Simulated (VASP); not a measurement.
Wanted: the native input for a VASP 6.6.1 run.

* Task: relaxation of cell and atoms
* Functional: LDA
* Potentials or basis: VASP PAW LDA potentials, release 64 (Ni)
* Cutoff: 600 eV
* k mesh: 6 × 6 × 6
* Occupations: fermi-dirac, width 0.1 eV
* Spin: no spin polarisation
* Dipole correction: no
* Further INCAR settings: ALGO = Normal; EDIFF = 1e-06; IBRION = 2; EDIFFG = -0.01; NSW = 80; ISIF = 3

The structure of Ni lies in POSCAR:

```
Ni
1.0
    4.4398105893      0.0000000000      0.0000000000
    0.0000000000      4.4398105893      0.0000000000
    0.0000000000      0.0000000000      4.4398105893
Ni
8
Direct
    0.0000000000      0.0000000000      0.0000000000
    0.5000000000      0.5000000000      0.5000000000
    0.2500000000      0.0000000000      0.5000000000
    0.7500000000      0.0000000000      0.5000000000
    0.5000000000      0.2500000000      0.0000000000
    0.5000000000      0.7500000000      0.0000000000
    0.0000000000      0.5000000000      0.2500000000
    0.0000000000      0.5000000000      0.7500000000
```

The input as run:

INCAR

```
  ALGO = Normal
  EDIFF = 1E-6
  EDIFFG = -0.01
  ENCUT = 600
  GGA = CA
  IBRION = 2
  ISIF = 3
  ISMEAR = -1
  LASPH = True
  LCHARG = False
  LREAL = False
  LWAVE = False
  NELM = 80
  NSW = 80
  PREC = Accurate
  SIGMA = 0.1
```

KPOINTS

```
k-points
0
Gamma
  6 6 6
```

Potentials or basis: VASP PAW LDA potentials, release 64 (Ni).

Run with:

```console
$ cat potpaw_LDA.64/Ni/POTCAR > POTCAR
$ mpirun -np 1 vasp_std > vasp.out
```

Results of the run:

```
Relaxed volume                        : 10.24 Å³/atom
Relaxed cell                          : a = 4.343 Å, b = 4.343 Å, c = 4.343 Å, α = 90.00°, β = 90.00°, γ = 90.00°
Space group after relaxing (to 0.1 Å) : Pm-3n (No. 223)
Energy gained by relaxing             : 33.5 meV/atom
Ionic steps                           : 3
Pressure after relaxing               : 0.0 GPa
Band gap on the k mesh                : zero (bands 40 and 41 overlap by 0.16 eV)
```

Caveat: the run has no spin polarisation.

It took 2.8 min on 1 thread of Intel(R) Xeon(R) Platinum 8488C (Sapphire Rapids), with other jobs on the host, peak memory 0.21 GiB.
